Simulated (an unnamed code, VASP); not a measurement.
# Two plane-wave programs on Al

File INCAR:

```
SYSTEM = Al
PREC = Accurate ; ENCUT = 520
EDIFF = 1E-6 ; ISMEAR = 0
SIGMA = 0.15 ; LREAL = .False.
LASPH = .True. ; NELM = 60
ALGO = Fast ; ISIF = 2
LWAVE = .False. ; LCHARG = .False.
GGA = PE ; NBANDS = 8
```

File KPOINTS:

```
regular mesh
0
Gamma
  26 26 26
  0 0 0
```

The input POSCAR:

```
Al
1.0
   -1.6417728750      1.5932475684      1.6175102217
    1.6417728750     -1.5932475684      1.6175102217
    1.6417728750      1.5932475684     -1.6175102217
Al
1
Direct
    0.0000000000      0.0000000000      0.0000000000
```

Input for the unnamed code:

```yaml
crystal:
  lattice:
    - [-1.641772875, 1.5932475684, 1.6175102217]
    - [1.641772875, -1.5932475684, 1.6175102217]
    - [1.641772875, 1.5932475684, -1.6175102217]
  atoms:
    - { symbol: Al, position: [0.0, 0.0, 0.0] }
basis:
  ecutwfc: 420
kpoints:
  mp_grid: { grid: [26, 26, 26] }
hamiltonian:
  xc: pbe
scf:
  occupations: { method: gaussian, width: 0.15 }
output:
  forces: true
  stress: true
  eigenvalues: true
```

Change from the starting cell: strain +0.0150 x Voigt [1, -1, 0, 0, 0, 0], atoms carried along.

Alike in both runs: task single point; functional PBE; k mesh 26 × 26 × 26; occupations gaussian, width 0.15 eV; no spin polarisation.

|  | VASP | unnamed code |
| --- | --- | --- |
| version | VASP 6.6.1 | unnamed code |
| potentials or method | VASP PAW PBE potentials, release 64 (Al) | scalar-relativistic, plane waves, PAW |
| plane-wave cutoff (eV) | 520 | 420 |
| valence electrons in the cell | 3 | 3 |

|  | VASP | unnamed code | unnamed code less VASP |
| --- | --- | --- | --- |
| gap on the k mesh at the Fermi level (eV) | none | none | - |
| pressure (GPa) | -0.1 | 0.0 | +0.02 |
| traceless stress, the component that is largest in VASP (GPa) | -0.53 | -0.53 | 0.000 |

A gap of «none» marks a metal or a gap that the smearing closes.

Time and hardware:

|  | unnamed code | VASP |
| --- | --- | --- |
| wall time | 17 s | not given |
| run on | 1 thread | 1 core |
| processor | Intel Xeon Platinum 8259CL (Skylake/Cascade Lake) | AMD EPYC 7R43 (Zen 3) |
| launch command | `dft run input.yaml --threads 1 --pin off --max-ram 2560MiB --backend cpu --events-out ev --progress --plain --runs-dir out` | `mpirun -np 1 vasp_std > vasp.out` |

Each time is that of a single run on a shared host, so it is rough. A time includes anything else that the run computed. The unnamed code was a development build.
